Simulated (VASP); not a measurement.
# GaSb (F-43m) in VASP: a series of runs

GaSb is run at these levels: PBE; tasks: relaxation of cell and atoms, single point.

Program: VASP 6.6.1. These are calculated values, not measurements. Logs are shortened: lines on timing, memory, paths and dates and some standing lists are left out, and cuts for length are marked.

## (1) The cell of the first run

It takes space group F-43m (No. 216, cubic). Conventional cell: a = 6.137 Å, b = 6.137 Å, c = 6.137 Å, α = 90.00°, β = 90.00°, γ = 90.00°. Within 3.5 Å of Ga (site symmetry -43m) lie 4 Sb at 2.66 Å. Within 3.5 Å of Sb (site symmetry -43m) lie 4 Ga at 2.66 Å.

## (2) Relaxation of cell and atoms, PBE

INCAR

```
PREC = Accurate
ENCUT = 500
EDIFF = 1E-7
ISMEAR = 0
SIGMA = 0.1
LREAL = F
LASPH = T
NELM = 120
ALGO = Normal
ISIF = 3
LWAVE = F
LCHARG = F
GGA = PE
IBRION = 2
NSW = 100
EDIFFG = -0.002
GGA_COMPAT = F
NELMIN = 4
```

KPOINTS

```
Automatic mesh
0
Gamma
  12 12 12
```

POSCAR

```
GaSb
1.0
    0.0000000000      3.0686043200      3.0686043200
    3.0686043200      0.0000000000      3.0686043200
    3.0686043200      3.0686043200      0.0000000000
Ga Sb
1 1
Direct
    0.0000000000      0.0000000000      0.0000000000
    0.2500000000      0.2500000000      0.2500000000
```

Potentials or basis: VASP PAW PBE potentials, release 64 (Ga_d, Sb).

Run with:

```sh
cat potpaw_PBE.64/Ga_d/POTCAR potpaw_PBE.64/Sb/POTCAR > POTCAR
mpirun -np 1 vasp_std > vasp.out
```

OUTCAR:

```text
PREC = Accurate
   ENCUT = 500
   EDIFF = 1E-7
   ISMEAR = 0
   LREAL = F
   LASPH = T
   NELM = 120
   ISIF = 3
   GGA = PE
   IBRION = 2
   NSW = 100
   EDIFFG = -0.002
   NELMIN = 4

 ion  position               nearest neighbor table
   1  0.000  0.000  0.000-   2 2.66   2 2.66   2 2.66   2 2.66
   2  0.250  0.250  0.250-   1 2.66   1 2.66   1 2.66   1 2.66

  LATTYP: Found a face centered cubic cell.
 ALAT       =     6.1372086400

  Lattice vectors:

 A1 = (   0.0000000000,   3.0686043200,   3.0686043200)
 A2 = (   3.0686043200,   0.0000000000,   3.0686043200)
 A3 = (   3.0686043200,   3.0686043200,   0.0000000000)

Analysis of symmetry for initial positions (statically):
=====================================================================
 Subroutine PRICEL returns:
 Original cell was already a primitive cell.

 Routine SETGRP: Setting up the symmetry group for a
 face centered cubic supercell.

 Subroutine GETGRP returns: Found 24 space group operations
 (whereof 24 operations were pure point group operations)
 out of a pool of 48 trial point group operations.

The static configuration has the point symmetry T_d .

Analysis of symmetry for dynamics (positions and initial velocities):
=====================================================================
 Subroutine PRICEL returns:
 Original cell was already a primitive cell.

 Routine SETGRP: Setting up the symmetry group for a
 face centered cubic supercell.

 Subroutine GETGRP returns: Found 24 space group operations
 (whereof 24 operations were pure point group operations)
 out of a pool of 48 trial point group operations.

The dynamic configuration has the point symmetry T_d .

 Subroutine INISYM returns: Found 24 space group operations
 (whereof 24 operations are pure point group operations),
 and found     1 'primitive' translations

----------------------------------------------------------------------------------------

                                     Primitive cell

  volume of cell :      57.7900

  direct lattice vectors                    reciprocal lattice vectors
     0.000000000  3.068604320  3.068604320    -0.162940525  0.162940525  0.162940525
     3.068604320  0.000000000  3.068604320     0.162940525 -0.162940525  0.162940525
     3.068604320  3.068604320  0.000000000     0.162940525  0.162940525 -0.162940525

  length of vectors
     4.339661847  4.339661847  4.339661847     0.282221269  0.282221269  0.282221269

  position of ions in fractional coordinates (direct lattice)
     0.000000000  0.000000000  0.000000000
     0.250000000  0.250000000  0.250000000

  ion indices of the primitive-cell ions
   primitive index   ion index
                 1           1
                 2           2

----------------------------------------------------------------------------------------

 KPOINTS: Automatic mesh

Automatic generation of k-mesh.
 Grid dimensions read from file:
 generate k-points for:   12   12   12

 Generating k-lattice:

  Cartesian coordinates                     Fractional coordinates (reciprocal lattice)
    -0.013578377  0.013578377  0.013578377     0.083333333  0.000000000  0.000000000
     0.013578377 -0.013578377  0.013578377     0.000000000  0.083333333  0.000000000
     0.013578377  0.013578377 -0.013578377     0.000000000  0.000000000  0.083333333

  Length of vectors
     0.023518439  0.023518439  0.023518439

  Shift w.r.t. Gamma in fractional coordinates (k-lattice)
     0.000000000  0.000000000  0.000000000

 Subroutine IBZKPT returns following result:
 ===========================================

 Found     72 irreducible k-points:

 Following reciprocal coordinates:
            Coordinates               Weight
  0.000000  0.000000  0.000000      1.000000
  0.083333  0.000000  0.000000      8.000000
  0.166667  0.000000  0.000000      8.000000
  0.250000  0.000000  0.000000      8.000000
  0.333333  0.000000  0.000000      8.000000
  0.416667  0.000000  0.000000      8.000000
[... 16 lines left out ...]
  0.500000  0.166667  0.000000     24.000000
 -0.416667  0.166667  0.000000     24.000000
 [... further k-points ...]
   k-points           NKPTS =     72   k-points in BZ     NKDIM =     72   number of bands    NBANDS=     13
   number of dos      NEDOS =    301   number of ions     NIONS =      2
   total plane-waves  NPLWV =  32768
   dimension x,y,z NGX =    32 NGY =   32 NGZ =   32
   dimension x,y,z NGXF=    64 NGYF=   64 NGZF=   64
   ions per type =               1   1
   NGX,Y,Z   is equivalent  to a cutoff of  12.26, 12.26, 12.26 a.u.
   NGXF,Y,Z  is equivalent  to a cutoff of  24.52, 24.52, 24.52 a.u.
 SYSTEM =  unknown system
   PREC   = accura    normal or accurate (medium, high low for compatibility)
   ISTART =      0    job   : 0-new  1-cont  2-samecut
   ICHARG =      2    charge: 1-file 2-atom 10-const
   ISPIN  =      1    spin polarized calculation?
   LNONCOLLINEAR =      F non collinear calculations
   LSORBIT =      F    spin-orbit coupling
   LASPH  =      T    aspherical Exc in radial PAW
   ENCUT  =  500.0 eV  36.75 Ry    6.06 a.u.   7.91  7.91  7.91*2*pi/ulx,y,z
   NELM   =    120;   NELMIN=  4; NELMDL= -5     # of ELM steps
   EDIFF  = 0.1E-06   stopping-criterion for ELM
   LREAL  =      F    real-space projection
   EDIFFG = -.2E-02   stopping-criterion for IOM
   NSW    =    100    number of steps for IOM
   IBRION =      2    ionic relax: 0-MD 1-quasi-New 2-CG
   NFREE  =      1    steps in history (QN), initial steepest desc. (CG)
   ISIF   =      3    stress and relaxation
   ISYM   =      2    0-nonsym 1-usesym 2-fastsym
   POTIM  = 0.5000    time-step for ionic-motion
   TEBEG  =    0.0;   TEEND  =   0.0 temperature during run
   PSTRESS=    0.0 pullay stress
   NELECT =      18.0000    total number of electrons
   NUPDOWN=      -1.0000    fix difference up-down
   EMIN   =  10.00;   EMAX   =-10.00  energy-range for DOS
   EFERMI =   0.00;   METHOD = LEGACY
   ISMEAR =     0;   SIGMA  =   0.10  broadening in eV -4-tet -1-fermi 0-gaus
   EFERMI_NEDOS =   21; number of points for ismear=-14 and -15
   IALGO  =     38    algorithm
   IMIX   =      4    mixing-type and parameters
     AMIX     =   0.40;   BMIX     =  1.00
     AMIX_MAG =   1.60;   BMIX_MAG =  1.00
  volume/ion in A,a.u.               =      28.89       194.99
  Fermi-wavevector in a.u.,A,eV,Ry     =   1.109723  2.097073 16.755387  1.231486
  Thomas-Fermi vector in A             =   2.246267
   LORBIT       =      0    0 simple, 1 ext, 2 COOP (PROOUT), +10 PAW based schemes
   GGA     = PE    functional components
   LHFCALC =     F    Hartree Fock is set to
   AEXX    =    0.0000 exact exchange contribution
   IVDW    =     0    specifies the selected vdW correction
   LEPSILON=     F    determine dielectric tensor
   LRPA    =     F    only Hartree local field effects (RPA)
 conjugate gradient relaxation of ions
 non-spin polarized calculation
 Gauss-broadening in eV      SIGMA  =   0.10
  energy-cutoff  :      500.00
  volume of cell :       57.79
 maximum number of plane-waves:      1484
   NGX = 15   NGY = 15   NGZ = 15

--------------------------------------- Ionic step        1  -------------------------------------------

 number of electron      17.9999990 magnetization

 Free energy of the ion-electron system (eV)
  ---------------------------------------------------
  ext. energy  EPLUGINS =         0.00000000
  ---------------------------------------------------
  free energy    TOTEN  =        -7.35995870 eV

  energy without entropy =       -7.35982469  energy(sigma->0) =       -7.35989169

------------------------ aborting loop because EDIFF is reached ----------------------------------------

  FORCE on cell =-STRESS in cart. coord.  units (eV):
  Direction    XX          YY          ZZ          XY          YZ          ZX
  --------------------------------------------------------------------------------------
  -------------------------------------------------------------------------------------
  Total        0.6842872      0.6842872      0.6842872      0.0000000      0.0000000      0.0000000
  in kB       18.9712679     18.9712679     18.9712679      0.0000000      0.0000000      0.0000000
  external PRESSURE =      18.9712679 kB  Pullay stress =       0.0000000 kB
[... 89 lines left out ...]
  FREE ENERGIE OF THE ION-ELECTRON SYSTEM (eV)
  ---------------------------------------------------
  free  energy   TOTEN  =        -7.3728758356 eV

  energy  without entropy=       -7.3727388062  energy(sigma->0) =       -7.37280732

[... ionic steps 4 to 9 ...]

--------------------------------------- Ionic step       10  -------------------------------------------

 number of electron      18.0000015 magnetization

------------------------ aborting loop because EDIFF is reached ----------------------------------------

  FORCE on cell =-STRESS in cart. coord.  units (eV):
  Direction    XX          YY          ZZ          XY          YZ          ZX
  --------------------------------------------------------------------------------------
  -------------------------------------------------------------------------------------
  Total        0.0095013      0.0095013      0.0095013      0.0000000      0.0000000      0.0000000
  in kB        0.2536301      0.2536301      0.2536301      0.0000000      0.0000000      0.0000000
  external PRESSURE =       0.2536301 kB  Pullay stress =       0.0000000 kB
[... 57 lines left out ...]
  energy  without entropy=       -7.3727370682  energy(sigma->0) =       -7.37280555

--------------------------------------- Ionic step       12  -------------------------------------------

 number of electron      18.0000015 magnetization

 Free energy of the ion-electron system (eV)
  ---------------------------------------------------
  ext. energy  EPLUGINS =         0.00000000
  ---------------------------------------------------
  free energy    TOTEN  =        -7.37287533 eV

  energy without entropy =       -7.37273833  energy(sigma->0) =       -7.37280683

 E-fermi :   4.4444     XC(G=0):  -8.8832

 val. band max:        4.3948465031   @ k =   0.0000   0.0000   0.0000
 cond. band min:       4.7036441579   @ k =   0.5000   0.0000   0.0000
 fundamental gap:      0.3087976548
 Fermi energy:         4.4444194768

 k-point     1 :       0.0000    0.0000    0.0000
  band No.  band energies     occupation
      1     -10.5513      2.00000
      2     -10.5513      2.00000
      3     -10.5513      2.00000
      4     -10.5085      2.00000
      5     -10.5085      2.00000
      6      -6.7606      2.00000
      7       4.0993      2.00000
      8       4.3948      1.51674
      9       4.3948      1.51674
     10       4.3948      1.51674
     11       7.1833      0.00000
     12       7.1833      0.00000
     13       7.1833      0.00000
[... 353 lines left out ...]
 k-point    24 :      -0.4167    0.1667    0.0000
  band No.  band energies     occupation
      1     -10.5764      2.00000
      2     -10.5403      2.00000
      3     -10.5396      2.00000
      4     -10.5097      2.00000
      5     -10.5084      2.00000
      6      -5.0761      2.00000
      7      -1.6926      2.00000
      8       1.8043      2.00000
      9       3.0233      2.00000
     10       6.0030      0.00000
     11       8.1421      0.00000
     12       8.9057      0.00000
     13      11.1421      0.00000

 [... further k-points ...]
[... 5 lines left out ...]
  --------------------------------------------------------------------------------------
  -------------------------------------------------------------------------------------
  Total        0.0015891      0.0015891      0.0015891      0.0000000      0.0000000      0.0000000
  in kB        0.0424059      0.0424059      0.0424059      0.0000000      0.0000000      0.0000000
  external PRESSURE =       0.0424059 kB  Pullay stress =       0.0000000 kB
[... 17 lines left out ...]
  FREE ENERGIE OF THE ION-ELECTRON SYSTEM (eV)
  ---------------------------------------------------
  free  energy   TOTEN  =        -7.3728753288 eV

  energy  without entropy=       -7.3727383339  energy(sigma->0) =       -7.37280683

 reached required accuracy - stopping structural energy minimisation
```

It took 2.9 min on 1 thread of Intel Xeon 8481C, shared host; peak memory 0.22 GiB.

Results:

- Free energy: -7.3729 eV
- Relaxed volume: 30.02 Å³/atom
- Relaxed cell: a = 4.395 Å, b = 4.395 Å, c = 4.395 Å, α = 60.00°, β = 60.00°, γ = 60.00°
- Space group after relaxing (to 0.1 Å): F-43m (No. 216)
- Energy gained by relaxing: 6.5 meV/atom
- Ionic steps: 12
- Pressure after relaxing: 0.0 GPa
- Band gap on the k mesh: zero (filled and empty bands touch)

Step by step:
```csv
step,energy change (eV),largest force (eV/Å),pressure (GPa),volume (Å³)
1,0.0000,0.0000,1.90,57.79
2,-0.0120,0.0000,-0.46,60.70
3,-0.0129,0.0000,-0.02,60.05
4,-0.0129,0.0000,0.06,60.01
5,-0.0129,0.0000,0.03,60.01
6,-0.0129,0.0000,0.03,60.01
7,-0.0129,0.0000,0.03,60.01
8,-0.0129,0.0000,0.03,60.01
9,-0.0129,0.0000,0.03,60.02
10,-0.0129,0.0000,0.03,60.02
11,-0.0129,0.0000,0.02,60.03
12,-0.0129,0.0000,0.00,60.04
```

Final structure:
```xyz
2
Lattice="0.0000 3.1079 3.1079 3.1079 0.0000 3.1079 3.1079 3.1079 0.0000" Properties=species:S:1:pos:R:3 pbc="T T T"
Ga    0.0000    0.0000    0.0000
Sb    1.5540    1.5540    1.5540
```

Levels at points of the mesh, in eV from the Fermi level:
```
           k point  band 7  band 8  band 9  band 10  band 11  band 12
(0.00, 0.00, 0.00)   -0.35   -0.05   -0.05    -0.05     2.74     2.74
(0.50, 0.00, 0.00)   -6.19   -1.13   -1.13     0.26     3.70     3.70
(0.50, 0.50, 0.00)   -6.65   -2.46   -2.46     0.90     1.29     8.33
```

Caveat: semilocal functionals underestimate gaps, and a narrow one can read as zero; spin-orbit coupling is left out, which moves the levels of the heavy elements.

## (3) Single point, PBE

This run uses another cell than the first one, of 29.99 Å³/atom.

INCAR

```
SYSTEM = GaSb
PREC = Accurate
ENCUT = 500
EDIFF = 1E-6
ISMEAR = 0
SIGMA = 0.1
LREAL = .FALSE.
LASPH = .TRUE.
NELM = 120
ALGO = Normal
ISIF = 2
LWAVE = .FALSE.
LCHARG = .FALSE.
GGA = PE
NBANDS = 16
GGA_COMPAT = .FALSE.
```

KPOINTS

```
regular mesh
0
G
  12 12 12
  0 0 0
```

POSCAR

```
GaSb
1.0
    0.0000000000      3.1070294920      3.1070294920
    3.1070294920      0.0000000000      3.1070294920
    3.1070294920      3.1070294920      0.0000000000
Ga Sb
1 1
Direct
    0.0000000000      0.0000000000      0.0000000000
    0.2500000000      0.2500000000      0.2500000000
```

Potentials or basis: VASP PAW PBE potentials, release 64 (Ga_d, Sb).

Run with:

```sh
cat potpaw_PBE.64/Ga_d/POTCAR potpaw_PBE.64/Sb/POTCAR > POTCAR
mpirun -np 1 vasp_std > vasp.out
```

Wall time 76 s (1 thread of Intel Xeon 8481C, shared host); peak memory 0.22 GiB.

The run converged. Its results:

* Free energy: -7.3730 eV
* Pressure: 0.1 GPa
* Band gap on the k mesh: zero (filled and empty bands touch)

Levels at points of the mesh, in eV from the Fermi level:
| k point | band 6 | band 7 | band 8 | band 9 | band 10 | band 11 | band 12 | band 13 |
| --- | --- | --- | --- | --- | --- | --- | --- | --- |
| (0.00, 0.00, 0.00) | -11.21 | -0.34 | -0.05 | -0.05 | -0.05 | 2.74 | 2.74 | 2.74 |
| (0.50, 0.00, 0.00) | -9.70 | -6.19 | -1.13 | -1.13 | 0.26 | 3.70 | 3.70 | 6.44 |
| (0.50, 0.50, 0.00) | -8.94 | -6.65 | -2.46 | -2.46 | 0.90 | 1.29 | 8.33 | 8.33 |

Caveat: semilocal functionals underestimate gaps, and a narrow one can read as zero; spin-orbit coupling is left out, which moves the levels of the heavy elements.

The gap in the log of VASP goes by the Fermi energy; the results here count the filled bands.